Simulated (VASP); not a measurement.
# FeNi3 (I4/mmm) in VASP: notebook, part 2 of 2

VASP 6.6.1.

### 5 Single point, PBEsol

This run uses another cell than the first one, of 11.49 Å³/atom.

The input, INCAR:

```
  PREC = Accurate
  ENCUT = 520
  EDIFF = 1E-6
  ISMEAR = 0
  SIGMA = 0.1
  LREAL = F
  LASPH = T
  NELM = 100
  ALGO = Fast
  ISIF = 2
  LWAVE = F
  LCHARG = F
  GGA = PS
  NBANDS = 27
```

The input, KPOINTS:

```
Automatic mesh
0
Gamma
  16 16 16
```

The input, POSCAR:

```
FeNi3
1.0
   -1.7902313902      1.7902313902      3.5861709205
    1.7902313902     -1.7902313902      3.5861709205
    1.7902313902      1.7902313902     -3.5861709205
Fe Ni
1 3
Direct
    0.0000000000      0.0000000000      0.0000000000
    0.5000000000      0.5000000000      0.0000000000
    0.7500000000      0.2500000000      0.5000000000
    0.2500000000      0.7500000000      0.5000000000
```

Potentials or basis: VASP PAW PBE potentials, release 64 (Fe, Ni).

Launch:

```bash
cat potpaw_PBE.64/Fe/POTCAR potpaw_PBE.64/Ni/POTCAR > POTCAR
mpirun -np 1 vasp_std > vasp.out
```

OUTCAR:

```text
PREC = Accurate
   ENCUT = 520
   EDIFF = 1E-6
   ISMEAR = 0
   LREAL = F
   LASPH = T
   NELM = 100
   ISIF = 2
   GGA = PS

 ion  position               nearest neighbor table
   1  0.000  0.000  0.000-   2 2.53   2 2.53   2 2.53   2 2.53   4 2.53   3 2.53   4 2.53   4 2.53
                             3 2.53   3 2.53   4 2.53   3 2.53
   2  0.500  0.500  0.000-   1 2.53   1 2.53   1 2.53   1 2.53   4 2.53   3 2.53   4 2.53   3 2.53
                             4 2.53   4 2.53   3 2.53   3 2.53
   3  0.750  0.250  0.500-   4 2.53   4 2.53   4 2.53   4 2.53   2 2.53   1 2.53   2 2.53   1 2.53
                             2 2.53   2 2.53   1 2.53   1 2.53
   4  0.250  0.750  0.500-   3 2.53   3 2.53   3 2.53   3 2.53   2 2.53   1 2.53   2 2.53   2 2.53
                             1 2.53   1 2.53   2 2.53   1 2.53

  LATTYP: Found a body centered tetragonal cell.
 ALAT       =     3.5804627804
 C/A-ratio  =     2.0031884929

  Lattice vectors:

 A1 = (  -1.7902313902,   1.7902313902,   3.5861709205)
 A2 = (   1.7902313902,  -1.7902313902,   3.5861709205)
 A3 = (   1.7902313902,   1.7902313902,  -3.5861709205)

Analysis of symmetry for initial positions (statically):
=====================================================================
 Subroutine PRICEL returns:
 Original cell was already a primitive cell.

 Routine SETGRP: Setting up the symmetry group for a
 body centered tetragonal supercell.

 Subroutine GETGRP returns: Found 16 space group operations
 (whereof 16 operations were pure point group operations)
 out of a pool of 16 trial point group operations.

The static configuration has the point symmetry D_4h.

Analysis of symmetry for dynamics (positions and initial velocities):
=====================================================================
 Subroutine PRICEL returns:
 Original cell was already a primitive cell.

 Routine SETGRP: Setting up the symmetry group for a
[... 124 lines left out ...]
   EFERMI =   0.00;   METHOD = LEGACY
   ISMEAR =     0;   SIGMA  =   0.10  broadening in eV -4-tet -1-fermi 0-gaus
   EFERMI_NEDOS =   21; number of points for ismear=-14 and -15
   IALGO  =     68    algorithm
   IMIX   =      4    mixing-type and parameters
     AMIX     =   0.40;   BMIX     =  1.00
     AMIX_MAG =   1.60;   BMIX_MAG =  1.00
  volume/ion in A,a.u.               =      11.49        77.56
  Fermi-wavevector in a.u.,A,eV,Ry     =   1.536383  2.903344 32.116196  2.360474
  Thomas-Fermi vector in A             =   2.643040
   LORBIT       =      0    0 simple, 1 ext, 2 COOP (PROOUT), +10 PAW based schemes
   GGA     = PS    functional components
   LHFCALC =     F    Hartree Fock is set to
   AEXX    =    0.0000 exact exchange contribution
   IVDW    =     0    specifies the selected vdW correction
   LEPSILON=     F    determine dielectric tensor
   LRPA    =     F    only Hartree local field effects (RPA)
 non-spin polarized calculation
 RMM-DIIS sequential band-by-band and
 Gauss-broadening in eV      SIGMA  =   0.10
  energy-cutoff  :      520.00
  volume of cell :       45.97
 maximum number of plane-waves:      1258
 NGX is ok and might be reduce to    36
   NGX = 17   NGY = 17   NGZ = 17

 number of electron      37.9999996 magnetization

 Free energy of the ion-electron system (eV)
  ---------------------------------------------------
  ext. energy  EPLUGINS =         0.00000000
  ---------------------------------------------------
  free energy    TOTEN  =       -26.47868374 eV

  energy without entropy =      -26.42483127  energy(sigma->0) =      -26.45175751

 E-fermi :   7.6589     XC(G=0): -13.1528

 val. band max:        7.6579317830   @ k =  -0.4375   0.4375   0.1250
 cond. band min:       7.6591305141   @ k =   0.2500   0.2500   0.1875
 fundamental gap:      0.0011987311
 Fermi energy:         7.6588792991

 k-point     1 :       0.0000    0.0000    0.0000
  band No.  band energies     occupation
      1      -0.9017      2.00000
      2       3.4954      2.00000
      3       4.0731      2.00000
      4       4.3575      2.00000
      5       4.4200      2.00000
      6       5.0606      2.00000
[... 709 lines left out ...]
     26      15.1736      0.00000
     27      16.9205      0.00000

 [... further k-points ...]
[... 5 lines left out ...]
  --------------------------------------------------------------------------------------
  -------------------------------------------------------------------------------------
  Total       -6.5176232     -6.5176232     -6.5314885      0.0000000      0.0000000      0.0000000
  in kB     -227.1383789   -227.1383789   -227.6215820      0.0000000      0.0000000      0.0000000
  external PRESSURE =    -227.2994466 kB  Pullay stress =       0.0000000 kB

 VOLUME and BASIS-vectors are now :
 -----------------------------------------------------------------------------
  energy-cutoff  :      520.00
  volume of cell :       45.97
      direct lattice vectors                 reciprocal lattice vectors
    -1.790231390  1.790231390  3.586170920     0.000000000  0.279293505  0.139424476
     1.790231390 -1.790231390  3.586170920     0.279293505  0.000000000  0.139424476
     1.790231390  1.790231390 -3.586170920     0.279293505  0.279293505  0.000000000

 POSITION                                       TOTAL-FORCE (eV/Angst)
 -----------------------------------------------------------------------------------
      0.00000      0.00000      0.00000         0.000000      0.000000      0.000000
      0.00000      0.00000      3.58617         0.000000      0.000000      0.000000
     -0.00000      1.79023      1.79309         0.000000     -0.000000     -0.000000
      1.79023     -0.00000      1.79309        -0.000000      0.000000     -0.000000
 -----------------------------------------------------------------------------------
    total drift:                               -0.000000      0.000000      0.000000

  FREE ENERGIE OF THE ION-ELECTRON SYSTEM (eV)
  ---------------------------------------------------
  free  energy   TOTEN  =       -26.4786837428 eV

  energy  without entropy=      -26.4248312747  energy(sigma->0) =      -26.45175751
```

It took 6.8 min on 1 thread of AMD EPYC 9R45 (Zen 5), shared host; peak memory 0.48 GiB.

Results:

| Property | Result |
| --- | --- |
| Free energy | -26.4787 eV |
| Pressure | -22.7 GPa |
| Band gap on the k mesh | zero (bands 19 and 20 overlap by 0.60 eV) |

Levels at points of the mesh, in eV from the Fermi level:
```tsv
k point	band 15	band 16	band 17	band 18	band 19	band 20	band 21	band 22	band 23	band 24
(0.00, 0.00, 0.00)	-0.76	-0.33	-0.05	0.13	0.25	0.25	0.58	2.48	7.77	7.77
(0.50, 0.00, 0.00)	-1.00	-0.88	-0.66	-0.41	-0.38	-0.10	0.11	0.44	3.94	4.35
(0.50, 0.50, 0.00)	-0.97	-0.55	-0.17	-0.09	-0.04	0.10	0.15	0.25	1.17	1.81
(0.50, 0.50, 0.50)	-0.59	-0.36	-0.06	0.16	0.26	0.31	0.31	0.57	2.53	2.53
```

Caveat: the cell stands under tension; the PAW data sets were made with another functional, which shifts forces and pressure a little; the run has no spin polarisation. Spin polarisation is off, so any magnetic state and its effect on volume and gap are missing.

### 6 Single point, PBEsol

This run uses another cell than the first one, of 12.16 Å³/atom.

The input, INCAR:

```
ALGO     = Fast           # electronic algorithm
EDIFF    = 1E-6           # SCF threshold, eV
ENCUT    = 520            # plane-wave cutoff, eV
GGA      = PS             # functional
ISIF     = 2              # what is computed and relaxed
ISMEAR   = 0              # smearing method
LASPH    = True           # aspherical terms in the spheres
LCHARG   = True           # write CHGCAR
LELF     = True           # ELF
LREAL    = False          # projectors in reciprocal space
LVHAR    = True         
LWAVE    = False          # write WAVECAR
NBANDS   = 27             # bands
NELM     = 80             # most SCF steps
PREC     = Accurate       # precision mode
SIGMA    = 0.1            # smearing width, eV
```

The input, KPOINTS:

```
k-points
0
Gamma
  16 16 16
```

The input, POSCAR:

```
FeNi3
1.0
   -1.8240172861      1.8240172861      3.6538504384
    1.8240172861     -1.8240172861      3.6538504384
    1.8240172861      1.8240172861     -3.6538504384
Fe Ni
1 3
Direct
    0.0000000000      0.0000000000      0.0000000000
    0.5000000000      0.5000000000      0.0000000000
    0.7500000000      0.2500000000      0.5000000000
    0.2500000000      0.7500000000      0.5000000000
```

Potentials or basis: VASP PAW PBE potentials, release 64 (Fe, Ni).

Launch:

```bash
cat potpaw_PBE.64/Fe/POTCAR potpaw_PBE.64/Ni/POTCAR > POTCAR
mpirun -np 1 vasp_std > vasp.out
```

It took 7.1 min on 1 thread of AMD EPYC 9R45 (Zen 5), shared host; peak memory 0.5 GiB.

Results (log left out):

| Quantity | Value |
| --- | --- |
| Free energy | -26.0493 eV |
| Pressure | -29.1 GPa |
| Band gap on the k mesh | zero (bands 19 and 20 overlap by 0.55 eV) |

Levels at points of the mesh, in eV from the Fermi level:
```csv
k point,band 15,band 16,band 17,band 18,band 19,band 20,band 21,band 22,band 23,band 24
"(0.00, 0.00, 0.00)",-0.70,-0.30,-0.05,0.12,0.23,0.23,0.54,2.46,7.46,7.46
"(0.50, 0.00, 0.00)",-0.92,-0.81,-0.60,-0.38,-0.34,-0.10,0.10,0.41,3.75,4.14
"(0.50, 0.50, 0.00)",-0.89,-0.51,-0.06,-0.04,0.00,0.10,0.14,0.23,1.09,1.69
"(0.50, 0.50, 0.50)",-0.54,-0.33,-0.05,0.14,0.24,0.28,0.28,0.52,2.50,2.50
```

Caveat: the cell stands under tension; the PAW data sets were made with another functional, which shifts forces and pressure a little; the run has no spin polarisation.

### 7 Single point, PBEsol, collinear spin, ferromagnetic start

This run uses another cell than the first one, of 11.05 Å³/atom.

The input, INCAR:

```
PREC = Accurate
ENCUT = 520
EDIFF = 1E-7
ISMEAR = 0
SIGMA = 0.1
LREAL = False
LASPH = True
NELM = 150
ALGO = Normal
ISIF = 2
LWAVE = False
LCHARG = False
ISPIN = 2
MAGMOM = 3.1 0.69 0.72 0.72
LORBIT = 11
LMAXMIX = 4
GGA = PS
NBANDS = 31
KPAR = 4
```

The input, KPOINTS:

```
Automatic mesh
0
Gamma
  16 16 16
```

The input, POSCAR:

```
FeNi3
1.0
   -1.7669790000      1.7669790000      3.5395920000
    1.7669790000     -1.7669790000      3.5395920000
    1.7669790000      1.7669790000     -3.5395920000
Fe Ni
1 3
Direct
    0.0000000000      0.0000000000      0.0000000000
    0.5000000000      0.5000000000      0.0000000000
    0.7500000000      0.2500000000      0.5000000000
    0.2500000000      0.7500000000      0.5000000000
```

Launch:

```bash
cat potpaw_PBE.64/Fe/POTCAR potpaw_PBE.64/Ni/POTCAR > POTCAR
mpirun -np 4 vasp_std > vasp.out
```

It took 3 min on 4 MPI ranks of Intel Xeon Platinum 8488C (Sapphire Rapids), shared host; peak memory 0.74 GiB.

Results (log left out):

```yaml
Free_energy: -27.5476 eV
Pressure: -8.5 GPa
Net_moment: 4.55 μB per cell
Site_moments: Fe +2.81; Ni +0.57, +0.59 (each value once) μB
Valence_electrons_inside_the_program's_atomic_spheres: Fe 7.12; Ni 9.35
```

Stress tensor (GPa, compression positive):
```
-8.45  0.00  0.00
 0.00 -8.45  0.00
 0.00  0.00 -8.68
```

Levels at points of the mesh, in eV from the Fermi level:
Spin up:
| k point | band 17 | band 18 | band 19 | band 20 | band 21 | band 22 | band 23 | band 24 | band 25 | band 26 |
| --- | --- | --- | --- | --- | --- | --- | --- | --- | --- | --- |
| (0.00, 0.00, 0.00) | -0.65 | -0.51 | -0.51 | -0.44 | -0.44 | 2.33 | 7.63 | 7.63 | 7.68 | 7.68 |
| (0.50, 0.00, 0.00) | -1.46 | -1.38 | -0.90 | -0.78 | -0.55 | -0.44 | 3.79 | 3.94 | 8.73 | 8.75 |
| (0.50, 0.50, 0.00) | -0.67 | -0.67 | -0.66 | -0.61 | -0.43 | -0.35 | 0.87 | 0.99 | 5.62 | 5.82 |
| (0.50, 0.50, 0.50) | -0.67 | -0.65 | -0.51 | -0.51 | -0.44 | -0.44 | 2.35 | 2.35 | 9.06 | 9.34 |
Spin down:
| k point | band 15 | band 16 | band 17 | band 18 | band 19 | band 20 |
| --- | --- | --- | --- | --- | --- | --- |
| (0.00, 0.00, 0.00) | -0.43 | 0.38 | 0.65 | 0.86 | 0.94 | 0.94 |
| (0.50, 0.00, 0.00) | -0.79 | -0.36 | -0.06 | 0.08 | 0.22 | 0.65 |
| (0.50, 0.50, 0.00) | -0.51 | -0.36 | -0.33 | -0.11 | 0.65 | 0.84 |
| (0.50, 0.50, 0.50) | -0.30 | 0.01 | 0.38 | 1.03 | 1.14 | 1.14 |

Caveat: the cell stands under tension; the PAW data sets were made with another functional, which shifts forces and pressure a little.

### 8 Overview

| spin | cell | gap on the mesh (eV) | pressure (GPa) |
| --- | --- | --- | --- |
| off | a = 4.579 Å, angles 131.9, 131.9, 70.4°, 4 atoms | none | -34.2 |
| off | a = 4.333 Å, angles 131.9, 131.9, 70.4°, 4 atoms | none | -16.6 |
| off | a = 4.390 Å, angles 131.9, 131.9, 70.4°, 4 atoms | none | -22.7 |
| off | a = 4.473 Å, angles 131.9, 131.9, 70.4°, 4 atoms | none | -29.1 |
| collinear, ferromagnetic start | a = 4.333 Å, angles 131.9, 131.9, 70.4°, 4 atoms | none | -8.5 |

Alike in all rows: task single point; level PBEsol; potentials or basis VASP PAW PBE potentials, release 64 (Fe, Ni); k mesh 16 × 16 × 16; cutoff (eV) 520; smearing gaussian 0.1 eV.

Caveats: the cell stands under tension; the PAW data sets were made with another functional, which shifts forces and pressure a little.

Total energies depend on the potentials used, so only differences within one code and one set of settings carry meaning.
